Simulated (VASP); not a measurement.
Input of a VASP 6.6.1 run:

File POSCAR:

```
ReSb2
1.0
    0.0000000000      3.2217596732      3.2217596732
    3.2217596732      0.0000000000      3.2217596732
    3.2217596732      3.2217596732      0.0000000000
Re Sb
1 2
Direct
    0.0000000000      0.0000000000      0.0000000000
    0.2500000000      0.2500000000      0.2500000000
    0.7500000000      0.7500000000      0.7500000000
```

The input INCAR.step1:

```
SYSTEM = ReSb2
  PREC = Accurate
  ENCUT = 660
  ISMEAR = -1
  SIGMA = 0.05
  LREAL = .FALSE.
  LASPH = .TRUE.
  NELM = 120
  NBANDS = 16
  GGA = PE
  ALGO = Normal
  EDIFF = 1E-5
  LWAVE = .TRUE.
  LCHARG = .FALSE.
  GGA_COMPAT = .FALSE.
```

The input INCAR.step2:

```
SYSTEM = ReSb2
  PREC = Accurate
  ENCUT = 660
  EDIFF = 1E-6
  ISMEAR = -1
  SIGMA = 0.05
  LREAL = .FALSE.
  LASPH = .TRUE.
  NELM = 120
  ALGO = Normal
  ISIF = 2
  LWAVE = .FALSE.
  LCHARG = .FALSE.
  METAGGA = R2SCAN
  LMIXTAU = .TRUE.
  NBANDS = 16
  ISTART = 1
  GGA_COMPAT = .FALSE.
```

The input KPOINTS:

```
Automatic mesh
0
G
  6 6 6
  0 0 0
```

Potentials or basis: VASP PAW PBE potentials, release 64 (Re, Sb).

Launch:

```sh
$ cat potpaw_PBE.64/Re/POTCAR potpaw_PBE.64/Sb/POTCAR > POTCAR
$ cp INCAR.step1 INCAR
$ mpirun -np 1 vasp_std > vasp.out
$ cp INCAR.step2 INCAR
$ mpirun -np 1 vasp_std > vasp.out
```

Question: Estimate the band gap on the k mesh.

Answer: Zero (an odd number of electrons rules out a gap without spin polarisation).

Question: What does it give for the pressure?

Answer: 0.0 GPa.

Caveat: the PAW data sets were made with another functional, which shifts forces and pressure a little; spin-orbit coupling is left out, which moves the levels of the heavy elements; an odd number of electrons without spin polarisation forces a metal; a magnetic or distorted state may lie lower.

The r2SCAN single point behind this (3 atoms in its input) took 97 s (wall time) on one MPI rank of Intel Xeon 8481C. The host was shared, so the time is rough.
